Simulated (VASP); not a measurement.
# Zn2SnN2 (Pmmm) in VASP: single point with PBE

Aim: the single point of Zn2SnN2 with PBE.

Everything below comes from runs of VASP 6.6.1. Logs are shortened: lines on timing, memory, paths and dates and some standing lists are left out, and cuts for length are marked.

## 1. The cell of the first run

The structure is orthorhombic, space group Pmmm (No. 47). The conventional cell has a = 4.097 Å, b = 4.249 Å, c = 5.488 Å, α = 90.00°, β = 90.00°, γ = 90.00°. Zn (site symmetry mmm) has 4 N at 2.37 Å and 4 Sn at 2.95 Å within 3.1 Å. Within 2.1 Å of Zn (site symmetry mmm) lie 2 N at 1.55 Å. Within 3.2 Å of Sn (site symmetry mmm) lie 4 N at 2.44 Å and 4 Zn at 2.95 Å. N (site symmetry mm2) has 1 Zn at 1.55 Å within 2.1 Å.

The cell was generated, and may not be a known phase.

## 2. Single point, PBE

Input file INCAR:

```
SYSTEM = Zn2SnN2
ALGO = Normal
EDIFF = 1E-6
ENCUT = 520
GGA = PE
ISIF = 2
ISMEAR = 0
LASPH = .TRUE.
LCHARG = .FALSE.
LREAL = .FALSE.
LWAVE = .FALSE.
NBANDS = 32
NELM = 100
PREC = Accurate
SIGMA = 0.1
```

Input file KPOINTS:

```
k-points
0
G
  4 4 4
  0 0 0
```

Input file POSCAR:

```
Zn2SnN2
1.0
    4.0971107300      0.0000000000      0.0000000000
    0.0000000000      4.2486005500      0.0000000000
    0.0000000000      0.0000000000      5.4879780400
Zn Sn N
2 1 2
Direct
    0.5000000000      0.5000000000      0.0000000000
    0.0000000000      0.5000000000      0.5000000000
    0.0000000000      0.0000000000      0.0000000000
    0.0000000000      0.5000000000      0.7817051200
    0.0000000000      0.5000000000      0.2182948800
```

Potentials or basis: VASP PAW PBE potentials, release 64 (Zn, Sn_d, N).

Command:

```console
$ cat potpaw_PBE.64/Zn/POTCAR potpaw_PBE.64/Sn_d/POTCAR potpaw_PBE.64/N/POTCAR > POTCAR
$ mpirun -np 1 vasp_std > vasp.out
```

OUTCAR:

```text
SYSTEM = Zn2SnN2
   EDIFF = 1E-6
   ENCUT = 520
   GGA = PE
   ISIF = 2
   ISMEAR = 0
   LASPH = .TRUE.
   LREAL = .FALSE.
   NELM = 100
   PREC = Accurate

 ion  position               nearest neighbor table
   1  0.500  0.500  0.000-   4 2.37   5 2.37   4 2.37   5 2.37   3 2.95   3 2.95   3 2.95   3 2.95

   2  0.000  0.500  0.500-   4 1.55   5 1.55
   3  0.000  0.000  0.000-   4 2.44   5 2.44   4 2.44   5 2.44   1 2.95   1 2.95   1 2.95   1 2.95

   4  0.000  0.500  0.782-   2 1.55   1 2.37   1 2.37   3 2.44   3 2.44
   5  0.000  0.500  0.218-   2 1.55   1 2.37   1 2.37   3 2.44   3 2.44

  LATTYP: Found a simple orthorhombic cell.
 ALAT       =     4.0971107300
 B/A-ratio  =     1.0369747927
 C/A-ratio  =     1.3394751574

  Lattice vectors:

 A1 = (   4.0971107300,   0.0000000000,   0.0000000000)
 A2 = (   0.0000000000,   4.2486005500,   0.0000000000)
 A3 = (   0.0000000000,   0.0000000000,   5.4879780400)

Analysis of symmetry for initial positions (statically):
=====================================================================
 Subroutine PRICEL returns:
 Original cell was already a primitive cell.

 Routine SETGRP: Setting up the symmetry group for a
 simple orthorhombic supercell.

 Subroutine GETGRP returns: Found  8 space group operations
 (whereof  8 operations were pure point group operations)
 out of a pool of  8 trial point group operations.

The static configuration has the point symmetry D_2h.

Analysis of symmetry for dynamics (positions and initial velocities):
=====================================================================
 Subroutine PRICEL returns:
 Original cell was already a primitive cell.

 Routine SETGRP: Setting up the symmetry group for a
 simple orthorhombic supercell.

 Subroutine GETGRP returns: Found  8 space group operations
 (whereof  8 operations were pure point group operations)
 out of a pool of  8 trial point group operations.

The dynamic configuration has the point symmetry D_2h.

 Subroutine INISYM returns: Found  8 space group operations
 (whereof  8 operations are pure point group operations),
 and found     1 'primitive' translations

----------------------------------------------------------------------------------------

                                     Primitive cell

  volume of cell :      95.5292

  direct lattice vectors                    reciprocal lattice vectors
     4.097110730  0.000000000  0.000000000     0.244074438  0.000000000  0.000000000
     0.000000000  4.248600550  0.000000000     0.000000000  0.235371621  0.000000000
     0.000000000  0.000000000  5.487978040     0.000000000  0.000000000  0.182216473

  length of vectors
     4.097110730  4.248600550  5.487978040     0.244074438  0.235371621  0.182216473

  position of ions in fractional coordinates (direct lattice)
     0.500000000  0.500000000  0.000000000
     0.000000000  0.500000000  0.500000000
     0.000000000  0.000000000  0.000000000
     0.000000000  0.500000000  0.781705120
     0.000000000  0.500000000  0.218294880

  ion indices of the primitive-cell ions
   primitive index   ion index
                 1           1
                 2           2
                 3           3
                 4           4
                 5           5

----------------------------------------------------------------------------------------

 KPOINTS: k-points

Automatic generation of k-mesh.
 Grid dimensions read from file:
 generate k-points for:    4    4    4

 Generating k-lattice:

  Cartesian coordinates                     Fractional coordinates (reciprocal lattice)
     0.061018610  0.000000000  0.000000000     0.250000000  0.000000000  0.000000000
     0.000000000  0.058842905  0.000000000     0.000000000  0.250000000  0.000000000
     0.000000000  0.000000000  0.045554118     0.000000000  0.000000000  0.250000000

  Length of vectors
     0.061018610  0.058842905  0.045554118

  Shift w.r.t. Gamma in fractional coordinates (k-lattice)
     0.000000000  0.000000000  0.000000000

 Subroutine IBZKPT returns following result:
 ===========================================

 Found     27 irreducible k-points:

 Following reciprocal coordinates:
            Coordinates               Weight
  0.000000  0.000000  0.000000      1.000000
  0.250000  0.000000  0.000000      2.000000
  0.500000  0.000000  0.000000      1.000000
  0.000000  0.250000  0.000000      2.000000
  0.250000  0.250000  0.000000      4.000000
  0.500000  0.250000  0.000000      2.000000
[... 16 lines left out ...]
  0.250000  0.250000  0.500000      4.000000
  0.500000  0.250000  0.500000      2.000000
 [... further k-points ...]
   k-points           NKPTS =     27   k-points in BZ     NKDIM =     27   number of bands    NBANDS=     32
   number of dos      NEDOS =    301   number of ions     NIONS =      5
   total plane-waves  NPLWV =  40320
   dimension x,y,z NGX =    30 NGY =   32 NGZ =   42
   dimension x,y,z NGXF=    60 NGYF=   64 NGZF=   84
   ions per type =               2   1   2
   NGX,Y,Z   is equivalent  to a cutoff of  12.17, 12.52, 12.72 a.u.
   NGXF,Y,Z  is equivalent  to a cutoff of  24.35, 25.04, 25.45 a.u.
 SYSTEM =  Zn2SnN2
   PREC   = accura    normal or accurate (medium, high low for compatibility)
   ISTART =      0    job   : 0-new  1-cont  2-samecut
   ICHARG =      2    charge: 1-file 2-atom 10-const
   ISPIN  =      1    spin polarized calculation?
   LNONCOLLINEAR =      F non collinear calculations
   LSORBIT =      F    spin-orbit coupling
   LASPH  =      T    aspherical Exc in radial PAW
   ENCUT  =  520.0 eV  38.22 Ry    6.18 a.u.   7.62  7.90 10.20*2*pi/ulx,y,z
   NELM   =    100;   NELMIN=  2; NELMDL= -5     # of ELM steps
   EDIFF  = 0.1E-05   stopping-criterion for ELM
   LREAL  =      F    real-space projection
   EDIFFG = 0.1E-04   stopping-criterion for IOM
   NSW    =      0    number of steps for IOM
   IBRION =     -1    ionic relax: 0-MD 1-quasi-New 2-CG
   NFREE  =      0    steps in history (QN), initial steepest desc. (CG)
   ISIF   =      2    stress and relaxation
   ISYM   =      2    0-nonsym 1-usesym 2-fastsym
   POTIM  = 0.5000    time-step for ionic-motion
   TEBEG  =    0.0;   TEEND  =   0.0 temperature during run
   PSTRESS=    0.0 pullay stress
   NELECT =      48.0000    total number of electrons
   NUPDOWN=      -1.0000    fix difference up-down
   EMIN   =  10.00;   EMAX   =-10.00  energy-range for DOS
   EFERMI =   0.00;   METHOD = LEGACY
   ISMEAR =     0;   SIGMA  =   0.10  broadening in eV -4-tet -1-fermi 0-gaus
   EFERMI_NEDOS =   21; number of points for ismear=-14 and -15
   IALGO  =     38    algorithm
   IMIX   =      4    mixing-type and parameters
     AMIX     =   0.40;   BMIX     =  1.00
     AMIX_MAG =   1.60;   BMIX_MAG =  1.00
  volume/ion in A,a.u.               =      19.11       128.93
  Fermi-wavevector in a.u.,A,eV,Ry     =   1.301497  2.459473 23.046842  1.693895
  Thomas-Fermi vector in A             =   2.432627
   LORBIT       =      0    0 simple, 1 ext, 2 COOP (PROOUT), +10 PAW based schemes
   GGA     = PE    functional components
   LHFCALC =     F    Hartree Fock is set to
   AEXX    =    0.0000 exact exchange contribution
   IVDW    =     0    specifies the selected vdW correction
   LEPSILON=     F    determine dielectric tensor
   LRPA    =     F    only Hartree local field effects (RPA)
 non-spin polarized calculation
 Gauss-broadening in eV      SIGMA  =   0.10
  energy-cutoff  :      520.00
  volume of cell :       95.53
 maximum number of plane-waves:      2596
   NGX = 15   NGY = 15   NGZ = 21

 number of electron      48.0000007 magnetization

 Free energy of the ion-electron system (eV)
  ---------------------------------------------------
  ext. energy  EPLUGINS =         0.00000000
  ---------------------------------------------------
  free energy    TOTEN  =       -16.29900137 eV

  energy without entropy =      -16.28910614  energy(sigma->0) =      -16.29405376

 E-fermi :   2.7977     XC(G=0):  -9.2392

 val. band max:        2.7861986315   @ k =   0.0000   0.0000   0.0000
 cond. band min:       2.8012203042   @ k =   0.0000   0.2500   0.0000
 fundamental gap:      0.0150216726
 Fermi energy:         2.7977499039

 k-point     1 :       0.0000    0.0000    0.0000
  band No.  band energies     occupation
      1     -18.7825      2.00000
      2     -18.7603      2.00000
      3     -18.6805      2.00000
      4     -18.6788      2.00000
      5     -18.6708      2.00000
      6     -13.1599      2.00000
[... 24 lines left out ...]
     31       9.6207      0.00000
     32       9.9627      0.00000

 k-point     2 :       0.2500    0.0000    0.0000
  band No.  band energies     occupation
      1     -18.7735      2.00000
      2     -18.7631      2.00000
      3     -18.6830      2.00000
      4     -18.6757      2.00000
      5     -18.6705      2.00000
      6     -13.0898      2.00000
[... 24 lines left out ...]
     31       9.0119      0.00000
     32       9.2667      0.00000

 k-point     3 :       0.5000    0.0000    0.0000
  band No.  band energies     occupation
      1     -18.7659      2.00000
      2     -18.7648      2.00000
      3     -18.6855      2.00000
      4     -18.6723      2.00000
      5     -18.6701      2.00000
      6     -13.0174      2.00000
[... 24 lines left out ...]
     31       8.7623      0.00000
     32       9.2714      0.00000

 k-point     4 :       0.0000    0.2500    0.0000
  band No.  band energies     occupation
      1     -18.7808      2.00000
      2     -18.7598      2.00000
      3     -18.6850      2.00000
      4     -18.6829      2.00000
      5     -18.6533      2.00000
      6     -13.1060      2.00000
[... 24 lines left out ...]
     31       9.4753      0.00000
     32       9.8347      0.00000

 k-point     5 :       0.2500    0.2500    0.0000
  band No.  band energies     occupation
      1     -18.7723      2.00000
      2     -18.7627      2.00000
      3     -18.6869      2.00000
      4     -18.6846      2.00000
      5     -18.6502      2.00000
      6     -13.0419      2.00000
[... 584 lines left out ...]
     31      10.3491      0.00000
     32      11.6091      0.00000

 k-point    22 :       0.0000    0.2500    0.5000
  band No.  band energies     occupation
      1     -18.7801      2.00000
      2     -18.7599      2.00000
      3     -18.6872      2.00000
      4     -18.6829      2.00000
      5     -18.6524      2.00000
      6     -12.4219      2.00000
[... 24 lines left out ...]
     31      11.1691      0.00000
     32      11.2390      0.00000

 k-point    23 :       0.2500    0.2500    0.5000
  band No.  band energies     occupation
      1     -18.7716      2.00000
      2     -18.7628      2.00000
      3     -18.6869      2.00000
      4     -18.6869      2.00000
      5     -18.6493      2.00000
      6     -12.4112      2.00000
[... 24 lines left out ...]
     31       9.9768      0.00000
     32      10.6117      0.00000

 k-point    24 :       0.5000    0.2500    0.5000
  band No.  band energies     occupation
      1     -18.7656      2.00000
      2     -18.7634      2.00000
      3     -18.6908      2.00000
      4     -18.6865      2.00000
      5     -18.6459      2.00000
      6     -12.4006      2.00000
[... 24 lines left out ...]
     31       9.8504      0.00000
     32      11.1694      0.00000

 [... further k-points ...]

------------------------ aborting loop because EDIFF is reached ----------------------------------------

  FORCE on cell =-STRESS in cart. coord.  units (eV):
  Direction    XX          YY          ZZ          XY          YZ          ZX
  --------------------------------------------------------------------------------------
  -------------------------------------------------------------------------------------
  Total       -7.4783780     -4.7182361     40.7490732      0.0000000      0.0000000      0.0000000
  in kB     -125.4243984    -79.1323895    683.4273432      0.0000000      0.0000000      0.0000000
  external PRESSURE =     159.6235184 kB  Pullay stress =       0.0000000 kB

 VOLUME and BASIS-vectors are now :
 -----------------------------------------------------------------------------
  energy-cutoff  :      520.00
  volume of cell :       95.53
      direct lattice vectors                 reciprocal lattice vectors
     4.097110730  0.000000000  0.000000000     0.244074438  0.000000000  0.000000000
     0.000000000  4.248600550  0.000000000     0.000000000  0.235371621  0.000000000
     0.000000000  0.000000000  5.487978040     0.000000000  0.000000000  0.182216473

 POSITION                                       TOTAL-FORCE (eV/Angst)
 -----------------------------------------------------------------------------------
      2.04856      2.12430      0.00000        -0.000000     -0.000000     -0.000000
      0.00000      2.12430      2.74399        -0.000000     -0.000000     -0.000000
      0.00000      0.00000      0.00000        -0.000000     -0.000000     -0.000000
      0.00000      2.12430      4.28998         0.000000      0.000000      9.377594
      0.00000      2.12430      1.19800        -0.000000     -0.000000     -9.377594
 -----------------------------------------------------------------------------------
    total drift:                                0.000000      0.000000      0.000000

  FREE ENERGIE OF THE ION-ELECTRON SYSTEM (eV)
  ---------------------------------------------------
  free  energy   TOTEN  =       -16.2990013700 eV

  energy  without entropy=      -16.2891061412  energy(sigma->0) =      -16.29405376
```

Run time: 63 s. Hardware: 1 thread of Intel Xeon Platinum 8375C at 2.90GHz (Ice Lake), shared host; peak memory 0.24 GiB.

Results:

- Free energy: -16.2990 eV
- Pressure: 16.0 GPa
- Largest force: 9.378 eV/Å
- Band gap on the k mesh: zero (bands 24 and 25 overlap by 0.63 eV)

Forces in eV/Å, atoms in the order of the input:
```
Zn   0.000  0.000  0.000
Zn   0.000  0.000  0.000
Sn   0.000  0.000  0.000
N    0.000  0.000  9.378
N    0.000  0.000 -9.378
```

Caveat: the k points lie up to 0.38 Å⁻¹ apart, too coarse for converged energies and pressures of a metal; spin-orbit coupling is left out, which moves the levels of the heavy elements; forces of over 1 eV/Å act on the atoms, so gaps and moduli don't describe the material at rest.
